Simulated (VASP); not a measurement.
# BH3 (Cmcm) in VASP: single point with PBE

Aim: the single point of BH3 with PBE.

All numbers are computed with VASP 6.6.1; they aren't measurements. Logs are shortened: lines on timing, memory, paths and dates and some standing lists are left out, and cuts for length are marked.

## Step 1: The cell of the first run

Symmetry: Cmcm, No. 63, orthorhombic system. The conventional cell has a = 2.280 Å, b = 7.346 Å, c = 5.725 Å, α = 90.00°, β = 90.00°, γ = 90.00°. B (site symmetry m2m) has 9 H at 1.76 to 2.33 Å and 2 B at 2.28 Å within 2.4 Å. Within 2.4 Å of H (site symmetry m2m) lie 3 B at 1.76 to 2.33 Å and 12 H at 2.17 to 2.40 Å. H (site symmetry m) has 3 B at 1.76 to 2.00 Å and 10 H at 2.10 to 2.28 Å within 2.3 Å.

## Step 2: Single point, PBE

File POSCAR:

```
BH3
1.0
    2.2796890000      0.0000000000      0.0000000000
    1.1398440000     -3.6731390000      0.0000000000
    0.0000000000      0.0000000000     -5.7252530000
B H
2 6
Direct
    0.7440000000      0.5120000000      0.7500000000
    0.2560000000      0.4880000000      0.2500000000
    0.4262000000      0.1476000000      0.7500000000
    0.5738000000      0.8524000000      0.2500000000
    0.1345000000      0.7310000000      0.9380000000
    0.8655000000      0.2690000000      0.4380000000
    0.8655000000      0.2690000000      0.0620000000
    0.1345000000      0.7310000000      0.5620000000
```

File INCAR.step1:

```
SYSTEM = BH3
PREC = Accurate
ENCUT = 420
EDIFF = 1E-6
ISMEAR = -1
SIGMA = 0.0798
LREAL = .False.
LASPH = .True.
NELM = 120
ALGO = Normal
ISIF = 2
LWAVE = .False.
LCHARG = .True.
GGA = PE
NBANDS = 16
NELECT = 13.0
GGA_COMPAT = .False.
NEDOS = 2001
LORBIT = 11
```

File KPOINTS.step1:

```
regular mesh
0
Gamma
  10 10 4
  0 0 0
```

File INCAR.step2:

```
SYSTEM = BH3
PREC = Accurate
ENCUT = 420
EDIFF = 1E-6
ISMEAR = -5
SIGMA = 0.0798
LREAL = .False.
LASPH = .True.
NELM = 120
ALGO = Normal
ISIF = 2
LWAVE = .False.
LCHARG = .False.
GGA = PE
LORBIT = 11
NBANDS = 16
NEDOS = 1001
ICHARG = 11
NELECT = 13.0
GGA_COMPAT = .False.
```

File KPOINTS.step2:

```
regular mesh
0
Gamma
  15 15 6
  0 0 0
```

Potentials or basis: VASP PAW PBE potentials, release 64 (B, H).

Command:

```sh
$ cat potpaw_PBE.64/B/POTCAR potpaw_PBE.64/H/POTCAR > POTCAR
$ cp INCAR.step1 INCAR
$ cp KPOINTS.step1 KPOINTS
$ mpirun -np 1 vasp_std > vasp.out
$ cp INCAR.step2 INCAR
$ cp KPOINTS.step2 KPOINTS
$ mpirun -np 1 vasp_std > vasp.out
```

OUTCAR:

```text
SYSTEM = BH3
   PREC = Accurate
   ENCUT = 420
   EDIFF = 1E-6
   ISMEAR = -5
   LREAL = .False.
   LASPH = .True.
   NELM = 120
   ISIF = 2
   GGA = PE
   LORBIT = 11
   ICHARG = 11
   NELECT = 13.0

 ion  position               nearest neighbor table
   1  0.744  0.512  0.750-
   2  0.256  0.488  0.250-
   3  0.426  0.148  0.750-
   4  0.574  0.852  0.250-
   5  0.135  0.731  0.938-
   6  0.865  0.269  0.438-
   7  0.865  0.269  0.062-
   8  0.135  0.731  0.562-

  LATTYP: Found a base centered orthorhombic cell.
 ALAT       =     2.2796890000
 B/A-ratio  =     3.2224913135
 C/A-ratio  =     2.5114184435

  Lattice vectors:

 A1 = (   1.1398450000,   3.6731390000,   0.0000000000)
 A2 = (   1.1398440000,  -3.6731390000,   0.0000000000)
 A3 = (   0.0000000000,   0.0000000000,  -5.7252530000)

Analysis of symmetry for initial positions (statically):
=====================================================================
 Subroutine PRICEL returns:
 Original cell was already a primitive cell.

 Routine SETGRP: Setting up the symmetry group for a
 base centered orthorhombic supercell.

 Subroutine GETGRP returns: Found  8 space group operations
 (whereof  4 operations were pure point group operations)
 out of a pool of  8 trial point group operations.

The static configuration has the point symmetry C_2h.
 The point group associated with its full space group is D_2h.

Analysis of symmetry for dynamics (positions and initial velocities):
=====================================================================
 Subroutine PRICEL returns:
 Original cell was already a primitive cell.

 Routine SETGRP: Setting up the symmetry group for a
 base centered orthorhombic supercell.

 Subroutine GETGRP returns: Found  8 space group operations
 (whereof  4 operations were pure point group operations)
 out of a pool of  8 trial point group operations.

The dynamic configuration has the point symmetry C_2h.
 The point group associated with its full space group is D_2h.

 Subroutine INISYM returns: Found  8 space group operations
 (whereof  4 operations are pure point group operations),
 and found     1 'primitive' translations

----------------------------------------------------------------------------------------

                                     Primitive cell

  volume of cell :      47.9411

  direct lattice vectors                    reciprocal lattice vectors
     2.279689000  0.000000000  0.000000000     0.438656325  0.136123294  0.000000000
     1.139844000 -3.673139000  0.000000000     0.000000000 -0.272246708  0.000000000
     0.000000000  0.000000000 -5.725253000     0.000000000  0.000000000 -0.174664770

  length of vectors
     2.279689000  3.845932196  5.725253000     0.459291763  0.272246708  0.174664770

  position of ions in fractional coordinates (direct lattice)
     0.744000000  0.512000000  0.750000000
     0.256000000  0.488000000  0.250000000
     0.426200000  0.147600000  0.750000000
     0.573800000  0.852400000  0.250000000
     0.134500000  0.731000000  0.938000000
     0.865500000  0.269000000  0.438000000
     0.865500000  0.269000000  0.062000000
     0.134500000  0.731000000  0.562000000

  ion indices of the primitive-cell ions
   primitive index   ion index
                 1           1
                 2           2
                 3           3
                 4           4
                 5           5
                 6           6
                 7           7
                 8           8

----------------------------------------------------------------------------------------

 KPOINTS: regular mesh

Automatic generation of k-mesh.
 Grid dimensions read from file:
 generate k-points for:   15   15    6

 Generating k-lattice:

  Cartesian coordinates                     Fractional coordinates (reciprocal lattice)
     0.029243755  0.009074886  0.000000000     0.066666667  0.000000000  0.000000000
     0.000000000 -0.018149781  0.000000000     0.000000000  0.066666667  0.000000000
     0.000000000  0.000000000 -0.029110795     0.000000000  0.000000000  0.166666667

  Length of vectors
     0.030619451  0.018149781  0.029110795

  Shift w.r.t. Gamma in fractional coordinates (k-lattice)
     0.000000000  0.000000000  0.000000000

 TETIRR: Found   3411 inequivalent tetrahedra from     8100

 Subroutine IBZKPT returns following result:
 ===========================================

 Found    256 irreducible k-points:

 Following reciprocal coordinates:
            Coordinates               Weight
  0.000000  0.000000  0.000000      1.000000
  0.066667  0.000000  0.000000      4.000000
  0.133333  0.000000  0.000000      4.000000
  0.200000  0.000000  0.000000      4.000000
  0.266667  0.000000  0.000000      4.000000
  0.333333  0.000000  0.000000      4.000000
[... 16 lines left out ...]
  0.000000  0.133333  0.000000      2.000000
  0.266667  0.133333  0.000000      2.000000
 [... further k-points ...]
   k-points           NKPTS =    256   k-points in BZ     NKDIM =    256   number of bands    NBANDS=     16
   number of dos      NEDOS =   1001   number of ions     NIONS =      8
   total plane-waves  NPLWV =  17920
   dimension x,y,z NGX =    16 NGY =   28 NGZ =   40
   dimension x,y,z NGXF=    32 NGYF=   56 NGZF=   80
   ions per type =               2   6
   NGX,Y,Z   is equivalent  to a cutoff of  11.67, 12.10, 11.61 a.u.
   NGXF,Y,Z  is equivalent  to a cutoff of  23.34, 24.21, 23.23 a.u.
 SYSTEM =  BH3
   PREC   = accura    normal or accurate (medium, high low for compatibility)
   ISTART =      0    job   : 0-new  1-cont  2-samecut
   ICHARG =     11    charge: 1-file 2-atom 10-const
   ISPIN  =      1    spin polarized calculation?
   LNONCOLLINEAR =      F non collinear calculations
   LSORBIT =      F    spin-orbit coupling
   LASPH  =      T    aspherical Exc in radial PAW
   ENCUT  =  420.0 eV  30.87 Ry    5.56 a.u.   3.81  6.43  9.57*2*pi/ulx,y,z
   NELM   =    120;   NELMIN=  2; NELMDL=  0     # of ELM steps
   EDIFF  = 0.1E-05   stopping-criterion for ELM
   LREAL  =      F    real-space projection
   EDIFFG = 0.1E-04   stopping-criterion for IOM
   NSW    =      0    number of steps for IOM
   IBRION =     -1    ionic relax: 0-MD 1-quasi-New 2-CG
   NFREE  =      0    steps in history (QN), initial steepest desc. (CG)
   ISIF   =      2    stress and relaxation
   ISYM   =      2    0-nonsym 1-usesym 2-fastsym
   POTIM  = 0.5000    time-step for ionic-motion
   TEBEG  =    0.0;   TEEND  =   0.0 temperature during run
   PSTRESS=    0.0 pullay stress
   NELECT =      13.0000    total number of electrons
   NUPDOWN=      -1.0000    fix difference up-down
   EMIN   =  10.00;   EMAX   =-10.00  energy-range for DOS
   EFERMI =   0.00;   METHOD = LEGACY
   ISMEAR =    -5;   SIGMA  =   0.08  broadening in eV -4-tet -1-fermi 0-gaus
   EFERMI_NEDOS =   21; number of points for ismear=-14 and -15
   IALGO  =     38    algorithm
   IMIX   =      4    mixing-type and parameters
     AMIX     =   0.40;   BMIX     =  1.00
     AMIX_MAG =   1.60;   BMIX_MAG =  1.00
  volume/ion in A,a.u.               =       5.99        40.44
  Fermi-wavevector in a.u.,A,eV,Ry     =   1.059628  2.002406 15.276776  1.122811
  Thomas-Fermi vector in A             =   2.194980
   LORBIT       =     11    0 simple, 1 ext, 2 COOP (PROOUT), +10 PAW based schemes
   GGA     = PE    functional components
   LHFCALC =     F    Hartree Fock is set to
   AEXX    =    0.0000 exact exchange contribution
   IVDW    =     0    specifies the selected vdW correction
   LEPSILON=     F    determine dielectric tensor
   LRPA    =     F    only Hartree local field effects (RPA)
 non-spin polarized calculation
 Fermi weights with tetrahedron method with Bloechl corrections
  energy-cutoff  :      420.00
  volume of cell :       47.94
 maximum number of plane-waves:       959

 number of electron      13.0000004 magnetization

 Free energy of the ion-electron system (eV)
  ---------------------------------------------------
  ext. energy  EPLUGINS =         0.00000000
  ---------------------------------------------------
  free energy    TOTEN  =       -22.63441540 eV

  energy without entropy =      -22.63441540  energy(sigma->0) =      -22.63441540

 E-fermi :   2.5571     XC(G=0): -10.0855

 val. band max:        2.7477217292   @ k =   0.4667   0.2000   0.3333
 cond. band min:       2.3602934083   @ k =  -0.4000   0.2667   0.5000
 fundamental gap:     -0.3874283209
 Fermi energy:         2.5571216559

 k-point     1 :       0.0000    0.0000    0.0000
  band No.  band energies     occupation
      1     -11.1764      2.00000
      2      -7.7582      2.00000
      3      -6.5326      2.00000
      4      -3.0536      2.00000
      5      -0.7220      2.00000
      6       1.0428      2.00000
[... 8 lines left out ...]
     15      16.6809      0.00000
     16      17.4284      0.00000

 k-point     2 :       0.0667    0.0000    0.0000
  band No.  band energies     occupation
      1     -11.0557      2.00000
      2      -7.6488      2.00000
      3      -6.4056      2.00000
      4      -3.0078      2.00000
      5      -0.6528      2.00000
      6       1.1230      2.00000
[... 8 lines left out ...]
     15      16.5452      0.00000
     16      16.6967      0.00000
[... 387 lines left out ...]
      5      -1.3589      2.00000
      6       0.6043      2.00000
[... 8 lines left out ...]
     15      15.8136      0.00000
     16      17.3169      0.00000

 k-point    24 :       0.2667    0.1333    0.0000
  band No.  band energies     occupation
      1      -9.4173      2.00000
      2      -6.1974      2.00000
      3      -4.6618      2.00000
      4      -1.3230      2.00000
      5       1.0007      2.00000
      6       2.6694      1.79574
[... 8 lines left out ...]
     15      12.2791      0.00000
     16      13.5959      0.00000

 [... further k-points ...]

------------------------ aborting loop because EDIFF is reached ----------------------------------------

  FORCE on cell =-STRESS in cart. coord.  units (eV):
  Direction    XX          YY          ZZ          XY          YZ          ZX
  --------------------------------------------------------------------------------------
  -------------------------------------------------------------------------------------
  Total       -1.5474087     -3.6746348      2.7021683     -0.0000005     -0.0000000      0.0000000
  in kB      -51.7139819   -122.8053027     90.3057355     -0.0000167     -0.0000000      0.0000000
  external PRESSURE =     -28.0711830 kB  Pullay stress =       0.0000000 kB

 VOLUME and BASIS-vectors are now :
 -----------------------------------------------------------------------------
  energy-cutoff  :      420.00
  volume of cell :       47.94
      direct lattice vectors                 reciprocal lattice vectors
     2.279689000  0.000000000  0.000000000     0.438656325  0.136123294  0.000000000
     1.139844000 -3.673139000  0.000000000     0.000000000 -0.272246708  0.000000000
     0.000000000  0.000000000 -5.725253000     0.000000000  0.000000000 -0.174664770

 POSITION                                       TOTAL-FORCE (eV/Angst)
 -----------------------------------------------------------------------------------
      2.27969     -1.88065     -4.29394        -0.000000     -0.095557      0.000000
      1.13984     -1.79249     -1.43131         0.000000      0.095557      0.000000
      1.13984     -0.54216     -4.29394        -0.000000     -2.072485      0.000000
      2.27969     -3.13098     -1.43131         0.000000      2.072485      0.000000
      1.13984     -2.68506     -5.37029         0.000000      1.100406      0.854608
      2.27969     -0.98807     -2.50766        -0.000000     -1.100406      0.854608
      2.27969     -0.98807     -0.35497        -0.000000     -1.100406     -0.854608
      1.13984     -2.68506     -3.21759         0.000000      1.100406     -0.854608
 -----------------------------------------------------------------------------------
    total drift:                               -0.000000      0.000000      0.000000

  FREE ENERGIE OF THE ION-ELECTRON SYSTEM (eV)
  ---------------------------------------------------
  free  energy   TOTEN  =       -22.6344154032 eV

  energy  without entropy=      -22.6344154032  energy(sigma->0) =      -22.63441540

 total charge

# of ion       s       p       d       tot
------------------------------------------
    1        0.714   0.808   0.000   1.522
    2        0.714   0.808   0.000   1.522
    3        0.468   0.013   0.000   0.482
    4        0.468   0.013   0.000   0.482
    5        0.476   0.015   0.000   0.491
    6        0.476   0.015   0.000   0.491
    7        0.476   0.015   0.000   0.491
    8        0.476   0.015   0.000   0.491
--------------------------------------------------
tot          4.269   1.702   0.000   5.971
```

Wall time 2 min (1 thread of Intel Xeon (Emerald Rapids), shared host); peak memory 0.23 GiB.

Results:

* Valence electrons inside the program's atomic spheres: B 1.52; H 0.48, 0.49 (each value once)

Levels at points of the mesh, in eV from the Fermi level:
```
           k point  band 2  band 3  band 4  band 5  band 6  band 7  band 8  band 9  band 10  band 11
(0.00, 0.00, 0.00)  -10.32   -9.09   -5.61   -3.28   -1.51   -0.09    2.19    2.78     4.25     4.75
(0.00, 0.00, 0.50)  -12.74   -4.99   -4.99   -4.72   -4.72    0.58    0.58    4.72     4.72     7.02
```

Caveat: the cell carries a net charge on a neutralising background, which shifts energy and pressure; the cell is charged against a uniform background, so pressure and absolute levels hang on convention; an odd number of electrons without spin polarisation forces a metal; a magnetic or distorted state may lie lower.
